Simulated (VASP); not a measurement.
# Al2Cu in VASP: notebook

The runs below take Al2Cu through single point, with PBE+D3(BJ).

Program: VASP 6.6.1. These are calculated values, not measurements. Logs are shortened: lines on timing, memory, paths and dates and some standing lists are left out, and cuts for length are marked.

## (1) The cell of the first run

The cell holds a slab with vacuum, 12 atoms: a = 5.743 Å, b = 5.702 Å, c = 16.307 Å, α = 90.00°, β = 90.00°, γ = 90.00°.

## (2) Single point, PBE+D3(BJ)

INCAR reads:

```
PREC = Accurate
ENCUT = 520
EDIFF = 1E-7
ISMEAR = -1
SIGMA = 0.1
LREAL = False
LASPH = True
NELM = 80
ALGO = Normal
ISIF = 2
LWAVE = False
LCHARG = False
GGA = PE
IVDW = 12
NBANDS = 46
```

KPOINTS reads:

```
regular mesh
0
Gamma
  2 2 1
```

POSCAR reads:

```
Al2Cu
1.0
    5.7426620000      0.0000000000      0.0000000000
    0.0000000000      5.7021880000      0.0000000000
    0.0000000000      0.0000000000     16.3069960000
Al Cu
8 4
Direct
    0.6922573538      0.7808230805      0.1701416987
    0.2154401565      0.7805074122      0.1593671820
    0.0857093801      0.2420474386      0.1868339209
    0.6045105911      0.2932383148      0.1526706697
    0.1353379321      0.8433429413      0.4000798185
    0.6848043642      0.6672526406      0.3756117926
    0.5706586945      0.2286490730      0.3800025461
    0.0630369679      0.3547059480      0.3826333189
    0.0000000000      0.5000010522      0.0613233731
    0.4999946018      0.0000000000      0.0613233731
    0.3936850192      0.4755016846      0.2527013559
   -0.0705421980     -0.0400723371      0.2857546540
```

Potentials or basis: VASP PAW PBE potentials, release 64 (Al, Cu).

Launch:

```bash
> cat potpaw_PBE.64/Al/POTCAR potpaw_PBE.64/Cu/POTCAR > POTCAR
> mpirun -np 1 vasp_std > vasp.out
```

OUTCAR:

```text
PREC = Accurate
   ENCUT = 520
   EDIFF = 1E-7
   ISMEAR = -1
   LREAL = False
   LASPH = True
   NELM = 80
   ISIF = 2
   GGA = PE
   IVDW = 12
 IVDW          = 12

 ion  position               nearest neighbor table
   1  0.692  0.781  0.170-  10 2.44  12 2.54   2 2.74  11 2.79   4 2.84   9 2.97   4 2.98   2 3.01

   2  0.215  0.781  0.159-  11 2.53   9 2.58  10 2.61   1 2.74   3 2.77  12 2.83   1 3.01   3 3.19

   3  0.086  0.242  0.187-  12 2.45  11 2.46   9 2.57   2 2.77   4 2.83   4 3.04   2 3.19   8 3.26

   4  0.605  0.293  0.153-  11 2.28  10 2.32   3 2.83   1 2.84   9 2.96   1 2.98   3 3.04
   5  0.135  0.843  0.400-  12 2.31   6 2.80   8 2.83   8 2.96   6 3.34   7 3.34
   6  0.685  0.667  0.376-   7 2.59  12 2.63   5 2.80   8 2.81  11 2.83   7 3.27   5 3.34
   7  0.571  0.229  0.380-   6 2.59  11 2.71   8 2.92  12 2.99   8 3.00   6 3.27   5 3.34
   8  0.063  0.355  0.383-   6 2.81   5 2.83  12 2.86   7 2.92  11 2.93   5 2.96   7 3.00   3 3.26

   9  0.000  0.500  0.061-   3 2.57   2 2.58   4 2.96   1 2.97
  10  0.500  0.000  0.061-   4 2.32   1 2.44   2 2.61
  11  0.394  0.476  0.253-   4 2.28   3 2.46   2 2.53   7 2.71   1 2.79   6 2.83   8 2.93
  12  0.929  0.960  0.286-   5 2.31   3 2.45   1 2.54   6 2.63   2 2.83   8 2.86   7 2.99

  LATTYP: Found a simple orthorhombic cell.
 ALAT       =     5.7021880000
 B/A-ratio  =     1.0070979771
 C/A-ratio  =     2.8597787376

  Lattice vectors:

 A1 = (   0.0000000000,  -5.7021880000,   0.0000000000)
 A2 = (   5.7426620000,   0.0000000000,   0.0000000000)
 A3 = (   0.0000000000,   0.0000000000,  16.3069960000)

Analysis of symmetry for initial positions (statically):
=====================================================================
 Subroutine PRICEL returns:
 Original cell was already a primitive cell.

 Routine SETGRP: Setting up the symmetry group for a
 simple orthorhombic supercell.

 Subroutine GETGRP returns: Found  1 space group operations
 (whereof  1 operations were pure point group operations)
 out of a pool of  8 trial point group operations.

The static configuration has the point symmetry C_1 .

Analysis of symmetry for dynamics (positions and initial velocities):
=====================================================================
 Subroutine PRICEL returns:
 Original cell was already a primitive cell.

 Routine SETGRP: Setting up the symmetry group for a
 simple orthorhombic supercell.

 Subroutine GETGRP returns: Found  1 space group operations
 (whereof  1 operations were pure point group operations)
 out of a pool of  8 trial point group operations.

The dynamic configuration has the point symmetry C_1 .

 Subroutine INISYM returns: Found  1 space group operations
 (whereof  1 operations are pure point group operations),
 and found     1 'primitive' translations

----------------------------------------------------------------------------------------

                                     Primitive cell

  volume of cell :     533.9846

  direct lattice vectors                    reciprocal lattice vectors
     5.742662000  0.000000000  0.000000000     0.174135270  0.000000000  0.000000000
     0.000000000  5.702188000  0.000000000     0.000000000  0.175371279  0.000000000
     0.000000000  0.000000000 16.306996000     0.000000000  0.000000000  0.061323373

  length of vectors
     5.742662000  5.702188000 16.306996000     0.174135270  0.175371279  0.061323373

  position of ions in fractional coordinates (direct lattice)
     0.692257354  0.780823080  0.170141699
     0.215440157  0.780507412  0.159367182
     0.085709380  0.242047439  0.186833921
     0.604510591  0.293238315  0.152670670
     0.135337932  0.843342941  0.400079818
     0.684804364  0.667252641  0.375611793
     0.570658694  0.228649073  0.380002546
     0.063036968  0.354705948  0.382633319
     0.000000000  0.500001052  0.061323373
     0.499994602  0.000000000  0.061323373
     0.393685019  0.475501685  0.252701356
     0.929457802  0.959927663  0.285754654

  ion indices of the primitive-cell ions
   primitive index   ion index
                 1           1
                 2           2
                 3           3
                 4           4
                 5           5
                 6           6
                 7           7
                 8           8
                 9           9
                10          10
                11          11
                12          12

----------------------------------------------------------------------------------------

 KPOINTS: regular mesh

Automatic generation of k-mesh.
 Grid dimensions read from file:
 generate k-points for:    2    2    1

 Generating k-lattice:

  Cartesian coordinates                     Fractional coordinates (reciprocal lattice)
     0.087067635  0.000000000  0.000000000     0.500000000  0.000000000  0.000000000
     0.000000000  0.087685639  0.000000000     0.000000000  0.500000000  0.000000000
     0.000000000  0.000000000  0.061323373     0.000000000  0.000000000  1.000000000

  Length of vectors
     0.087067635  0.087685639  0.061323373

  Shift w.r.t. Gamma in fractional coordinates (k-lattice)
     0.000000000  0.000000000  0.000000000

 Subroutine IBZKPT returns following result:
 ===========================================

 Found      4 irreducible k-points:

 Following reciprocal coordinates:
            Coordinates               Weight
  0.000000  0.000000  0.000000      1.000000
  0.500000  0.000000  0.000000      1.000000
  0.000000  0.500000  0.000000      1.000000
  0.500000  0.500000  0.000000      1.000000
   k-points           NKPTS =      4   k-points in BZ     NKDIM =      4   number of bands    NBANDS=     46
   number of dos      NEDOS =    301   number of ions     NIONS =     12
   total plane-waves  NPLWV = 254016
   dimension x,y,z NGX =    48 NGY =   42 NGZ =  126
   dimension x,y,z NGXF=    96 NGYF=   84 NGZF=  252
   ions per type =               8   4
   NGX,Y,Z   is equivalent  to a cutoff of  13.90, 12.25, 12.85 a.u.
   NGXF,Y,Z  is equivalent  to a cutoff of  27.79, 24.49, 25.69 a.u.
 SYSTEM =  unknown system
   PREC   = accura    normal or accurate (medium, high low for compatibility)
   ISTART =      0    job   : 0-new  1-cont  2-samecut
   ICHARG =      2    charge: 1-file 2-atom 10-const
   ISPIN  =      1    spin polarized calculation?
   LNONCOLLINEAR =      F non collinear calculations
   LSORBIT =      F    spin-orbit coupling
   LASPH  =      T    aspherical Exc in radial PAW
   ENCUT  =  520.0 eV  38.22 Ry    6.18 a.u.  10.68 10.60 30.32*2*pi/ulx,y,z
   NELM   =     80;   NELMIN=  2; NELMDL= -5     # of ELM steps
   EDIFF  = 0.1E-06   stopping-criterion for ELM
   LREAL  =      F    real-space projection
   EDIFFG = 0.1E-05   stopping-criterion for IOM
   NSW    =      0    number of steps for IOM
   IBRION =     -1    ionic relax: 0-MD 1-quasi-New 2-CG
   NFREE  =      0    steps in history (QN), initial steepest desc. (CG)
   ISIF   =      2    stress and relaxation
   ISYM   =      2    0-nonsym 1-usesym 2-fastsym
   POTIM  = 0.5000    time-step for ionic-motion
   TEBEG  =    0.0;   TEEND  =   0.0 temperature during run
   PSTRESS=    0.0 pullay stress
   NELECT =      68.0000    total number of electrons
   NUPDOWN=      -1.0000    fix difference up-down
   EMIN   =  10.00;   EMAX   =-10.00  energy-range for DOS
   EFERMI =   0.00;   METHOD = LEGACY
   ISMEAR =    -1;   SIGMA  =   0.10  broadening in eV -4-tet -1-fermi 0-gaus
   EFERMI_NEDOS =   21; number of points for ismear=-14 and -15
   IALGO  =     38    algorithm
   IMIX   =      4    mixing-type and parameters
     AMIX     =   0.40;   BMIX     =  1.00
     AMIX_MAG =   1.60;   BMIX_MAG =  1.00
  volume/ion in A,a.u.               =      44.50       300.29
  Fermi-wavevector in a.u.,A,eV,Ry     =   0.823635  1.556445  9.229851  0.678375
  Thomas-Fermi vector in A             =   1.935180
   LORBIT       =      0    0 simple, 1 ext, 2 COOP (PROOUT), +10 PAW based schemes
   GGA     = PE    functional components
   LHFCALC =     F    Hartree Fock is set to
   AEXX    =    0.0000 exact exchange contribution
   IVDW    =    12    specifies the selected vdW correction
   LEPSILON=     F    determine dielectric tensor
   LRPA    =     F    only Hartree local field effects (RPA)
 non-spin polarized calculation
  energy-cutoff  :      520.00
  volume of cell :      533.98
 maximum number of plane-waves:     14414
 NGX is ok and might be reduce to    48

 number of electron      67.9999971 magnetization

 Free energy of the ion-electron system (eV)
  ---------------------------------------------------
  ext. energy  EPLUGINS =         0.00000000
  ---------------------------------------------------
  free energy    TOTEN  =       -39.30998554 eV

  energy without entropy =      -39.09649001  energy(sigma->0) =      -39.20323778

 E-fermi :   0.1882     XC(G=0):  -5.2447

 val. band max:        0.1165778376   @ k =   0.5000   0.0000   0.0000
 cond. band min:       0.2484838459   @ k =   0.5000   0.0000   0.0000
 fundamental gap:      0.1319060083
 Fermi energy:         0.1882368653

 k-point     1 :       0.0000    0.0000    0.0000
  band No.  band energies     occupation
      1      -8.6609      2.00000
      2      -7.4427      2.00000
      3      -4.9596      2.00000
      4      -4.8758      2.00000
      5      -4.6603      2.00000
      6      -4.2719      2.00000
[... 38 lines left out ...]
     45       2.6773      0.00000
     46       3.0128      0.00000

 k-point     2 :       0.5000    0.0000    0.0000
  band No.  band energies     occupation
      1      -7.6791      2.00000
      2      -7.5553      2.00000
      3      -6.5555      2.00000
      4      -6.0925      2.00000
      5      -4.3181      2.00000
      6      -4.2560      2.00000
[... 38 lines left out ...]
     45       3.1220      0.00000
     46       3.4511      0.00000

 k-point     3 :       0.0000    0.5000    0.0000
  band No.  band energies     occupation
      1      -7.6264      2.00000
      2      -7.5237      2.00000
      3      -6.5502      2.00000
      4      -6.2106      2.00000
      5      -4.3798      2.00000
      6      -4.1243      2.00000
[... 38 lines left out ...]
     45       3.1263      0.00000
     46       3.4519      0.00000

 k-point     4 :       0.5000    0.5000    0.0000
  band No.  band energies     occupation
      1      -6.8561      2.00000
      2      -6.6596      2.00000
      3      -6.4403      2.00000
      4      -6.3810      2.00000
      5      -5.7778      2.00000
      6      -5.2861      2.00000
[... 38 lines left out ...]
     45       3.4805      0.00000
     46       3.5799      0.00000

------------------------ aborting loop because EDIFF is reached ----------------------------------------

 Edisp (eV)   -2.51380

 E8    (eV) :    -1.1558

  FORCE on cell =-STRESS in cart. coord.  units (eV):
  Direction    XX          YY          ZZ          XY          YZ          ZX
  --------------------------------------------------------------------------------------
  -------------------------------------------------------------------------------------
  Total     -14.05779   -12.32861    -6.02021     0.07552     0.37438     3.00134
  in kB     -42.17926   -36.99098   -18.06316     0.22659     1.12331     9.00527
  external pressure =      -32.41 kB  Pullay stress =        0.00 kB

 VOLUME and BASIS-vectors are now :
 -----------------------------------------------------------------------------
  energy-cutoff  :      520.00
  volume of cell :      533.98
      direct lattice vectors                 reciprocal lattice vectors
     5.742662000  0.000000000  0.000000000     0.174135270  0.000000000  0.000000000
     0.000000000  5.702188000  0.000000000     0.000000000  0.175371279  0.000000000
     0.000000000  0.000000000 16.306996000     0.000000000  0.000000000  0.061323373

 POSITION                                       TOTAL-FORCE (eV/Angst)
 -----------------------------------------------------------------------------------
      3.97540      4.45240      2.77450         0.513120     -0.355826      0.069562
      1.23720      4.45060      2.59880        -0.608513     -0.254607     -0.089859
      0.49220      1.38020      3.04670         0.258516      0.416906     -0.460753
      3.47150      1.67210      2.48960         0.824055     -0.117774     -0.296769
      0.77720      4.80890      6.52410         1.224393     -0.105783      0.188013
      3.93260      3.80480      6.12510        -0.542992      1.030915     -0.379478
      3.27710      1.30380      6.19670        -0.352323     -1.000214     -0.500299
      0.36200      2.02260      6.23960         0.500637     -0.467221     -0.508754
      0.00000      2.85110      1.00000        -0.332502      0.106152      1.192871
      2.87130      0.00000      1.00000        -0.509680     -0.369432      0.162812
      2.26080      2.71140      4.12080        -0.191826      0.756382      1.158065
      5.33756      5.47369      4.65980        -0.782884      0.360502     -0.535412
 -----------------------------------------------------------------------------------
    total drift:                               -0.000039     -0.001543      0.000809

  FREE ENERGIE OF THE ION-ELECTRON SYSTEM (eV)
  ---------------------------------------------------
  free  energy   TOTEN  =       -41.8237876390 eV

  energy  without entropy=      -41.6102921058  energy(sigma->0) =      -41.71703987
```

Run time: 2.6 min. Hardware: 1 thread of AMD EPYC 9R45 (Zen 5), shared host; peak memory 0.5 GiB.

Results:

```yaml
Free_energy: -41.8238 eV
Largest_force: 1.396 eV/Å
Band_gap_on_the_k_mesh: zero (bands 34 and 35 overlap by 0.92 eV)
Dispersion_energy_per_atom: -0.209 eV
```

Forces on the atoms (eV/Å):
```
Al   0.513 -0.356  0.070
Al  -0.609 -0.255 -0.090
Al   0.259  0.417 -0.461
Al   0.824 -0.118 -0.297
Al   1.224 -0.106  0.188
Al  -0.543  1.031 -0.379
Al  -0.352 -1.000 -0.500
Al   0.501 -0.467 -0.509
Cu  -0.333  0.106  1.193
Cu  -0.510 -0.369  0.163
Cu  -0.192  0.756  1.158
Cu  -0.783  0.361 -0.535
```

Caveat: the k points lie up to 0.55 Å⁻¹ apart, too coarse for converged energies and pressures of a metal; the atoms stand as in a frame of molecular dynamics; there is no dipole correction, which matters where the two faces differ.

## (3) Single point, PBE+D3(BJ)

INCAR reads:

```
SYSTEM = Al2Cu
ALGO = Normal
EDIFF = 1E-7
ENCUT = 520
GGA = PE
ISIF = 2
ISMEAR = -1
IVDW = 12
LASPH = .TRUE.
LCHARG = .TRUE.
LELF = .TRUE.
LREAL = .FALSE.
LVHAR = .TRUE.
LWAVE = .FALSE.
NBANDS = 46
NELM = 100
PREC = Accurate
SIGMA = 0.1
```

KPOINTS reads:

```
k-points
0
G
  2 2 1
  0 0 0
```

POSCAR reads:

```
Al2Cu
1.0
    5.7426620000      0.0000000000      0.0000000000
    0.0000000000      5.7021880000      0.0000000000
    0.0000000000      0.0000000000     16.3069960000
Al Cu
8 4
Direct
    0.5728005583      0.8096891930      0.1766481086
   -0.0336603478      1.0372334269      0.0986999690
   -0.0546610614      0.6037857749      0.2199178806
    0.3701419307      0.3468142404      0.1612314126
    0.1634259512      1.1270410586      0.4235360087
    0.5652256741      0.8766108729      0.3585884243
    0.5752036251      0.3704192145      0.3646778352
    0.0372649479      0.5930705897      0.3853070179
    0.0000000000      0.5000010522      0.0613233731
    0.4999946018      0.0000000000      0.0613233731
    0.3167172297      0.6774066376      0.2850433029
   -0.2709022401      0.2239666598      0.2303673834
```

Potentials or basis: VASP PAW PBE potentials, release 64 (Al, Cu).

Launch:

```bash
> cat potpaw_PBE.64/Al/POTCAR potpaw_PBE.64/Cu/POTCAR > POTCAR
> mpirun -np 1 vasp_std > vasp.out
```

It took 2.6 min on 1 thread of AMD EPYC 9R45 (Zen 5), shared host; peak memory 0.5 GiB.

It converged, with:

* Free energy: -40.5616 eV
* Largest force: 2.441 eV/Å
* Band gap on the k mesh: zero (bands 34 and 35 overlap by 0.69 eV)
* Dispersion energy per atom: -0.209 eV

Forces on the atoms (eV/Å):
```
Al  -0.206  0.128  0.211
Al   0.004  0.065  0.427
Al   0.439 -0.340 -0.844
Al  -0.585 -0.119 -0.521
Al  -0.460 -0.262 -0.625
Al   1.833  1.244  1.027
Al   0.457  0.068  0.036
Al  -0.967  0.043  0.720
Cu   0.112 -0.086  1.237
Cu  -0.328  0.903 -0.344
Cu  -0.615 -1.093 -1.149
Cu   0.317 -0.551 -0.175
```

Levels at points of the mesh, in eV from the Fermi level:
```tsv
k point	band 30	band 31	band 32	band 33	band 34	band 35	band 36	band 37	band 38	band 39
(0.00, 0.00, 0.00)	-1.74	-1.49	-1.02	-0.68	-0.10	0.16	0.27	0.66	0.98	1.23
(0.50, 0.00, 0.00)	-1.78	-1.19	-0.92	-0.87	-0.60	-0.23	0.24	0.73	1.29	1.34
(0.00, 0.50, 0.00)	-1.51	-1.21	-1.07	-1.01	-0.79	-0.05	0.06	0.78	1.18	1.50
(0.50, 0.50, 0.00)	-1.76	-1.55	-1.11	0.29	0.46	0.66	1.03	1.55	2.00	2.21
```

Caveat: the k points lie up to 0.55 Å⁻¹ apart, too coarse for converged energies and pressures of a metal; the atoms stand as in a frame of molecular dynamics; there is no dipole correction, which matters where the two faces differ.

## (4) Single point, PBE+D3(BJ)

INCAR reads:

```
PREC = Accurate
ENCUT = 520
EDIFF = 1E-7
ISMEAR = -1
SIGMA = 0.1
LREAL = F
LASPH = T
NELM = 60
ALGO = Normal
ISIF = 2
LWAVE = F
LCHARG = F
GGA = PE
IVDW = 12
NBANDS = 46
```

KPOINTS reads:

```
Automatic mesh
0
Gamma
  2 2 1
```

POSCAR reads:

```
Al2Cu
1.0
    5.7426620000      0.0000000000      0.0000000000
    0.0000000000      5.7021880000      0.0000000000
    0.0000000000      0.0000000000     16.3069960000
Al Cu
8 4
Direct
    0.5204380825      0.7540438863      0.1618323816
   -0.0604075253      1.0331998875      0.0728460349
    0.0494370033      0.7610938117      0.1917643201
    0.3079408121      0.2884156047      0.1370516066
   -0.0256849524      1.2575172899      0.2509597721
    0.5101466881      1.1460513052      0.3043049744
    0.8023108447      0.6510307973      0.3317165222
    0.0469991095      0.9931450875      0.3866499998
    0.0000000000      0.5000010522      0.0613233731
    0.4999946018      0.0000000000      0.0613233731
    0.2860171816      0.7201972296      0.3395413846
   -0.3023858970      0.3716117392      0.1870056263
```

Launch:

```bash
> cat potpaw_PBE.64/Al/POTCAR potpaw_PBE.64/Cu/POTCAR > POTCAR
> mpirun -np 1 vasp_std > vasp.out
```

Wall time 2.7 min (1 thread of AMD EPYC 9R45 (Zen 5), shared host); peak memory 0.5 GiB.

Results (log left out):

```
Free energy                : -40.2180 eV
Largest force              : 4.792 eV/Å
Band gap on the k mesh     : zero (bands 34 and 35 overlap by 1.01 eV)
Dispersion energy per atom : -0.219 eV
```

Forces in eV/Å, atoms in the order of the input:
```
Al   0.476 -1.057  1.200
Al  -0.253  0.424 -0.242
Al   0.080 -0.447  0.492
Al  -0.259  0.582 -0.088
Al   3.446 -1.757  2.828
Al  -0.359 -0.195  0.325
Al  -1.079 -0.306 -0.101
Al  -0.298  1.324 -0.094
Cu  -0.225  0.018  0.741
Cu   0.172  0.880 -1.454
Cu   1.107 -0.852 -1.221
Cu  -2.810  1.385 -2.386
```

Levels at points of the mesh, in eV from the Fermi level:
```
           k point  band 32  band 33  band 34  band 35  band 36  band 37  band 38  band 39
(0.00, 0.00, 0.00)    -0.99    -0.45    -0.28    -0.12     0.22     0.66     0.87     1.10
(0.50, 0.00, 0.00)    -1.03    -0.45    -0.17    -0.09     0.61     0.90     1.05     1.45
(0.00, 0.50, 0.00)    -1.07    -0.53    -0.37    -0.01     0.72     0.89     1.13     1.62
(0.50, 0.50, 0.00)    -0.31     0.15     0.89     1.20     1.52     1.74     1.84     2.10
```

Caveat: the k points lie up to 0.55 Å⁻¹ apart, too coarse for converged energies and pressures of a metal; the atoms stand as in a frame of molecular dynamics; there is no dipole correction, which matters where the two faces differ.

## (5) Overview

```csv
cell,gap on the mesh (eV),largest force (eV/Å)
"as given, atomic positions A",none,1.40
"as given, atomic positions B",none,2.44
"as given, atomic positions C",none,4.79
```

Alike in all rows: task single point; level PBE+D3(BJ); potentials or basis VASP PAW PBE potentials, release 64 (Al, Cu); no spin polarisation; k mesh 2 × 2 × 1; cutoff (eV) 520; smearing fermi-dirac 0.1 eV.

Caveats: all runs use coarse meshes; the atoms stand as in a frame of molecular dynamics; there is no dipole correction, which matters where the two faces differ.

Absolute energies hang on the potentials; compare differences alone.

The gap in the log of VASP goes by the Fermi energy; the results here count the filled bands.